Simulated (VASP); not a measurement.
# Sb in VASP: further runs

The runs below take Sb through single point, with PBE.

Everything below comes from runs of VASP 6.6.1. Logs are shortened: lines on timing, memory, paths and dates and some standing lists are left out, and cuts for length are marked.

**1. The cell of the first run**

The typed cell holds 2 atoms: a = 3.235 Å, b = 4.572 Å, c = 4.290 Å, α = 90.00°, β = 90.13°, γ = 90.00°.

**2. Single point, PBE (biaxial strain in the a-b plane: +4.0 %)**

Input file INCAR:

```
SYSTEM = Sb
ALGO     = Normal         ! electronic algorithm
EDIFF    = 1E-6           ! SCF threshold, eV
ENCUT    = 520            ! plane-wave cutoff, eV
GGA      = PE             ! functional
ISIF     = 2              ! what is computed and relaxed
ISMEAR   = 0              ! smearing method
LASPH    = .TRUE.         ! aspherical terms in the spheres
LCHARG   = .TRUE.         ! write CHGCAR
LELF     = .TRUE.         ! ELF
LREAL    = .FALSE.        ! projectors in reciprocal space
LVHAR    = .TRUE.       
LWAVE    = .FALSE.        ! write WAVECAR
NBANDS   = 12             ! bands
NELM     = 80             ! most SCF steps
PREC     = Accurate       ! precision mode
SIGMA    = 0.1            ! smearing width, eV
```

Input file KPOINTS:

```
k-points
0
G
  14 10 10
  0 0 0
```

Input file POSCAR:

```
Sb
1.0
    3.2348970849      0.0000000000      0.0000000000
    0.0000000000      4.5722808255      0.0000000000
   -0.0098760611      0.0000000000      4.2896437983
Sb
2
Direct
    0.0000254613      0.7500000000      0.7499630618
    0.9999745387      0.2500000000      0.2500369382
```

Potentials or basis: VASP PAW PBE potentials, release 64 (Sb).

On the command line:

```sh
$ cat potpaw_PBE.64/Sb/POTCAR > POTCAR
$ mpirun -np 1 vasp_std > vasp.out
```

OUTCAR:

```text
SYSTEM = Sb
   EDIFF = 1E-6
   ENCUT = 520
   GGA = PE
   ISIF = 2
   ISMEAR = 0
   LASPH = .TRUE.
   LREAL = .FALSE.
   NELM = 80
   PREC = Accurate

 ion  position               nearest neighbor table
   1  0.000  0.750  0.750-   2 3.13   2 3.13   2 3.13   2 3.13
   2  1.000  0.250  0.250-   1 3.13   1 3.13   1 3.13   1 3.13

  LATTYP: Found a simple monoclinic cell.
 ALAT       =     3.2348970849
 B/A-ratio  =     1.4134238912
 C/A-ratio  =     1.3260561479
 COS(beta)  =    -0.0023022972

  Lattice vectors:

 A1 = (   3.2348970849,   0.0000000000,   0.0000000000)
 A2 = (   0.0000000000,   4.5722808255,   0.0000000000)
 A3 = (  -0.0098760611,   0.0000000000,   4.2896437983)

Analysis of symmetry for initial positions (statically):
=====================================================================
 Subroutine PRICEL returns:
 Original cell was already a primitive cell.

 Routine SETGRP: Setting up the symmetry group for a
 simple monoclinic supercell.

 Subroutine GETGRP returns: Found  4 space group operations
 (whereof  2 operations were pure point group operations)
 out of a pool of  4 trial point group operations.

The static configuration has the point symmetry S_2 .
 The point group associated with its full space group is C_2h.

Analysis of symmetry for dynamics (positions and initial velocities):
=====================================================================
 Subroutine PRICEL returns:
 Original cell was already a primitive cell.

 Routine SETGRP: Setting up the symmetry group for a
 simple monoclinic supercell.

 Subroutine GETGRP returns: Found  4 space group operations
 (whereof  2 operations were pure point group operations)
 out of a pool of  4 trial point group operations.

The dynamic configuration has the point symmetry S_2 .
 The point group associated with its full space group is C_2h.

 Subroutine INISYM returns: Found  4 space group operations
 (whereof  2 operations are pure point group operations),
 and found     1 'primitive' translations

----------------------------------------------------------------------------------------

                                     Primitive cell

  volume of cell :      63.4475

  direct lattice vectors                    reciprocal lattice vectors
     3.234897085  0.000000000  0.000000000     0.309128845  0.000000000  0.000711708
     0.000000000  4.572280826  0.000000000     0.000000000  0.218709226  0.000000000
    -0.009876061  0.000000000  4.289643798     0.000000000  0.000000000  0.233119589

  length of vectors
[... 93 lines left out ...]
   NELECT =      10.0000    total number of electrons
   NUPDOWN=      -1.0000    fix difference up-down
   EMIN   =  10.00;   EMAX   =-10.00  energy-range for DOS
   EFERMI =   0.00;   METHOD = LEGACY
   ISMEAR =     0;   SIGMA  =   0.10  broadening in eV -4-tet -1-fermi 0-gaus
   EFERMI_NEDOS =   21; number of points for ismear=-14 and -15
   IALGO  =     38    algorithm
   IMIX   =      4    mixing-type and parameters
     AMIX     =   0.40;   BMIX     =  1.00
     AMIX_MAG =   1.60;   BMIX_MAG =  1.00
  volume/ion in A,a.u.               =      31.72       214.08
  Fermi-wavevector in a.u.,A,eV,Ry     =   0.884307  1.671099 10.639752  0.782000
  Thomas-Fermi vector in A             =   2.005190
   LORBIT       =      0    0 simple, 1 ext, 2 COOP (PROOUT), +10 PAW based schemes
   GGA     = PE    functional components
   LHFCALC =     F    Hartree Fock is set to
   AEXX    =    0.0000 exact exchange contribution
   IVDW    =     0    specifies the selected vdW correction
   LEPSILON=     F    determine dielectric tensor
   LRPA    =     F    only Hartree local field effects (RPA)
 non-spin polarized calculation
 Gauss-broadening in eV      SIGMA  =   0.10
  energy-cutoff  :      520.00
  volume of cell :       63.45
 maximum number of plane-waves:      1728
   NGX = 13   NGY = 17   NGZ = 15

 number of electron      10.0000000 magnetization

 number of electron       9.9999999 magnetization

 Free energy of the ion-electron system (eV)
  ---------------------------------------------------
  ext. energy  EPLUGINS =         0.00000000
  ---------------------------------------------------
  free energy    TOTEN  =        -8.13593187 eV

  energy without entropy =       -8.12969625  energy(sigma->0) =       -8.13281406

 E-fermi :   6.3521     XC(G=0):  -9.3650

 val. band max:        6.3514396251   @ k =  -0.2143   0.1000   0.4000
 cond. band min:       6.3558342772   @ k =  -0.4286   0.2000   0.1000
 fundamental gap:      0.0043946520
 Fermi energy:         6.3520548383

 k-point     1 :       0.0000    0.0000    0.0000
  band No.  band energies     occupation
      1      -5.5528      2.00000
      2      -0.7834      2.00000
      3       2.8240      2.00000
      4       3.5359      2.00000
      5       8.8790      0.00000
      6       8.9373      0.00000
      7       9.6499      0.00000
      8       9.9416      0.00000
      9      12.7323      0.00000
     10      12.9239      0.00000
     11      13.4777      0.00000
     12      14.4307      0.00000
[... 331 lines left out ...]
 k-point    24 :       0.5000    0.2000   -0.0000
  band No.  band energies     occupation
      1      -3.3315      2.00000
      2       0.3765      2.00000
      3       1.5383      2.00000
      4       4.5933      2.00000
      5       5.4389      2.00000
      6       5.4913      2.00000
      7       9.9480      0.00000
      8      10.5690      0.00000
      9      11.1057      0.00000
     10      11.9999      0.00000
     11      12.0583      0.00000
     12      14.8030      0.00000

 [... further k-points ...]

------------------------ aborting loop because EDIFF is reached ----------------------------------------

  FORCE on cell =-STRESS in cart. coord.  units (eV):
  Direction    XX          YY          ZZ          XY          YZ          ZX
  --------------------------------------------------------------------------------------
  -------------------------------------------------------------------------------------
  Total       -1.8833907     -0.9449403     -0.2743815      0.0000000      0.0000000      0.0076838
  in kB      -47.5594039    -23.8616426     -6.9286850      0.0000000      0.0000000      0.1940324
  external PRESSURE =     -26.1165772 kB  Pullay stress =       0.0000000 kB

 VOLUME and BASIS-vectors are now :
 -----------------------------------------------------------------------------
  energy-cutoff  :      520.00
  volume of cell :       63.45
      direct lattice vectors                 reciprocal lattice vectors
     3.234897085  0.000000000  0.000000000     0.309128845  0.000000000  0.000711708
     0.000000000  4.572280826  0.000000000     0.000000000  0.218709226  0.000000000
    -0.009876061  0.000000000  4.289643798     0.000000000  0.000000000  0.233119589

 POSITION                                       TOTAL-FORCE (eV/Angst)
 -----------------------------------------------------------------------------------
     -0.00732      3.42921      3.21707        -0.000055      0.000000      0.000164
      3.23235      1.14307      1.07257         0.000055     -0.000000     -0.000164
 -----------------------------------------------------------------------------------
    total drift:                               -0.000000     -0.000000      0.000000

  FREE ENERGIE OF THE ION-ELECTRON SYSTEM (eV)
  ---------------------------------------------------
  free  energy   TOTEN  =        -8.1359318727 eV

  energy  without entropy=       -8.1296962515  energy(sigma->0) =       -8.13281406
```

OSZICAR:

```text
N       E                     dE             d eps       ncg     rms          rms(c)
DAV:   1     0.310376948214E+02    0.31038E+02   -0.34461E+03 10368   0.648E+02
DAV:   2    -0.638348149584E+01   -0.37421E+02   -0.36137E+02 13776   0.101E+02
DAV:   3    -0.811141261524E+01   -0.17279E+01   -0.17069E+01 12792   0.242E+01
DAV:   4    -0.812648543497E+01   -0.15073E-01   -0.15069E-01 11836   0.272E+00
DAV:   5    -0.812667886689E+01   -0.19343E-03   -0.19343E-03 12492   0.332E-01    0.245E+00
DAV:   6    -0.813202326080E+01   -0.53444E-02   -0.20307E-03 11736   0.282E-01    0.144E+00
DAV:   7    -0.813578041645E+01   -0.37572E-02   -0.43228E-03 11392   0.410E-01    0.905E-02
DAV:   8    -0.813592412303E+01   -0.14371E-03   -0.16857E-04 12464   0.855E-02    0.102E-02
DAV:   9    -0.813593106799E+01   -0.69450E-05   -0.65412E-06 11952   0.157E-02    0.320E-03
DAV:  10    -0.813593187273E+01   -0.80474E-06   -0.16453E-06 11852   0.685E-03
   1 F= -.81359319E+01 E0= -.81328141E+01  d E =-.623562E-02
```

stdout:

```text
POSCAR found type information on POSCAR Sb
 POSCAR found :  1 types and       2 ions
 scaLAPACK will be used
 LDA part: xc-table for (Slater+PW92), standard interpolation
 POSCAR, INCAR and KPOINTS ok, starting setup
 FFT: planning ... GRIDC
 FFT: planning ... GRID_SOFT
 FFT: planning ... GRID
 WAVECAR not read
 entering main loop
```

Wall time 54 s (1 thread of Intel Xeon 6975P-C (Granite Rapids), shared host); peak memory 0.39 GiB.

What came out:

```yaml
Free_energy: -8.1359 eV
Pressure: -2.6 GPa
Band_gap_on_the_k_mesh: zero (bands 5 and 6 overlap by 7.60 eV)
```

Stress tensor (GPa, compression positive):
```
-4.76  0.00  0.02
 0.00 -2.39  0.00
 0.02  0.00 -0.69
```

Caveat: the cell differs from its parent crystal (biaxial strain in the a-b plane: +4.0 %); spin-orbit coupling is left out, which moves the levels of the heavy elements.

**3. Single point, PBE (biaxial strain in the a-b plane: -6.0 %)**

Input file INCAR:

```
SYSTEM = Sb
ALGO = Fast
EDIFF = 1E-6
ENCUT = 520
GGA = PE
ISIF = 2
ISMEAR = 0
LASPH = .True.
LCHARG = .False.
LREAL = .False.
LWAVE = .False.
NBANDS = 12
NELM = 60
PREC = Accurate
SIGMA = 0.1
```

Input file KPOINTS:

```
k-points
0
Gamma
  14 10 10
  0 0 0
```

Input file POSCAR:

```
Sb
1.0
    2.9238492883      0.0000000000      0.0000000000
    0.0000000000      4.1326384385      0.0000000000
   -0.0089264398      0.0000000000      4.5533514089
Sb
2
Direct
    0.0000000077      0.7500000000      0.7499972479
    0.9999999923      0.2500000000      0.2500027521
```

Potentials or basis: VASP PAW PBE potentials, release 64 (Sb).

On the command line:

```sh
$ cat potpaw_PBE.64/Sb/POTCAR > POTCAR
$ mpirun -np 1 vasp_std > vasp.out
```

It took 3.3 min on 1 thread of Oxide Virtual Turin-like, shared host; peak memory 0.32 GiB.

Results (log left out):

```
Free energy            : -8.0365 eV
Pressure               : 6.2 GPa
Band gap on the k mesh : zero (bands 5 and 6 overlap by 8.37 eV)
```

Stress tensor (GPa, compression positive):
```
12.59  0.00  0.05
 0.00  4.26  0.00
 0.05  0.00  1.88
```

Levels at points of the mesh, in eV from the Fermi level:
| k point | band 2 | band 3 | band 4 | band 5 | band 6 | band 7 | band 8 | band 9 |
| --- | --- | --- | --- | --- | --- | --- | --- | --- |
| (0.00, 0.00, 0.00) | -7.94 | -4.54 | -3.39 | 1.91 | 2.82 | 3.26 | 4.50 | 6.76 |
| (0.50, 0.00, 0.00) | -6.22 | -4.08 | -2.32 | -2.04 | -0.89 | 4.02 | 5.11 | 5.27 |
| (0.00, 0.50, 0.00) | -11.09 | -2.09 | -2.09 | -1.82 | -1.82 | 6.37 | 6.37 | 9.29 |
| (0.50, 0.50, 0.00) | -7.81 | -4.48 | -4.48 | 0.51 | 0.51 | 1.33 | 1.33 | 4.94 |
| (0.00, 0.00, 0.50) | -11.35 | -1.34 | -1.34 | -0.85 | -0.85 | 6.16 | 6.16 | 6.72 |
| (0.50, 0.00, 0.50) | -8.10 | -4.69 | -4.69 | 1.24 | 1.24 | 2.37 | 2.37 | 5.73 |
| (0.00, 0.50, 0.50) | -10.52 | -6.11 | -6.11 | 4.75 | 4.75 | 6.65 | 6.65 | 8.72 |
| (0.50, 0.50, 0.50) | -7.08 | -4.17 | -4.17 | -3.50 | -3.50 | 1.94 | 1.94 | 7.51 |

Caveat: the cell differs from its parent crystal (biaxial strain in the a-b plane: -6.0 %); the stress differs along the axes, from 2 to 13 GPa; spin-orbit coupling is left out, which moves the levels of the heavy elements.

The gap in the log of VASP goes by the Fermi energy; the results here count the filled bands.